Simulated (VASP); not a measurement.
Write the native input for VASP 6.6.1 that does the following.

```
Task                   : single point
Functional             : PBE
Potentials or basis    : VASP PAW PBE potentials, release 64 (Au, Sb)
Cutoff                 : 520 eV
k mesh                 : 10 × 10 × 10
Occupations            : fermi-dirac, width 0.08 eV
Spin                   : non-collinear spin, zero start, spin-orbit coupling
Starting moments       : [[0.0, 0.0, 0.0], [0.0, 0.0, 0.0]] μB
Dipole correction      : no
Further INCAR settings : ALGO = Normal; EDIFF = 1e-06; NBANDS = 28
```

The structure of SbAu (zincblende type) lies in POSCAR:

```
SbAu
1.0
    0.0000000000      3.1108764887      3.1108764887
    3.1108764887      0.0000000000      3.1108764887
    3.1108764887      3.1108764887      0.0000000000
Au Sb
1 1
Direct
    0.0000000000      0.0000000000      0.0000000000
    0.2500000000      0.2500000000      0.2500000000
```

The input as run:

INCAR

```
PREC     = Accurate       # precision mode
ENCUT    = 520            # plane-wave cutoff, eV
EDIFF    = 1E-6           # SCF threshold, eV
ISMEAR   = -1             # smearing method
SIGMA    = 0.08           # smearing width, eV
LREAL    = False          # projectors in reciprocal space
LASPH    = True           # aspherical terms in the spheres
NELM     = 150            # most SCF steps
ALGO     = Normal         # electronic algorithm
ISIF     = 2              # what is computed and relaxed
LWAVE    = False          # write WAVECAR
LCHARG   = True           # write CHGCAR
MAGMOM   = 0 0 0 0 0 0    # initial moments
LORBIT   = 11             # projections on sites
LSORBIT  = True           # spin-orbit coupling
GGA_COMPAT= False        
LORBMOM  = True         
LMAXMIX  = 4              # l up to which the mixer works
GGA      = PE             # functional
LVHAR    = True         
NBANDS   = 28             # bands
```

KPOINTS

```
Automatic mesh
0
Gamma
  10 10 10
```

Potentials or basis: VASP PAW PBE potentials, release 64 (Au, Sb).

Command:

```bash
$ cat potpaw_PBE.64/Au/POTCAR potpaw_PBE.64/Sb/POTCAR > POTCAR
$ mpirun -np 1 vasp_ncl > vasp.out
```

Results of the run:

The pressure is -0.6 GPa, the net moment is 0.00 μB per cell and the valence electrons inside the program's atomic spheres are Au 9.72; Sb 2.36.

It took 5.9 min on 1 thread of Intel Xeon 8481C, on a shared host, peak memory 0.49 GiB.
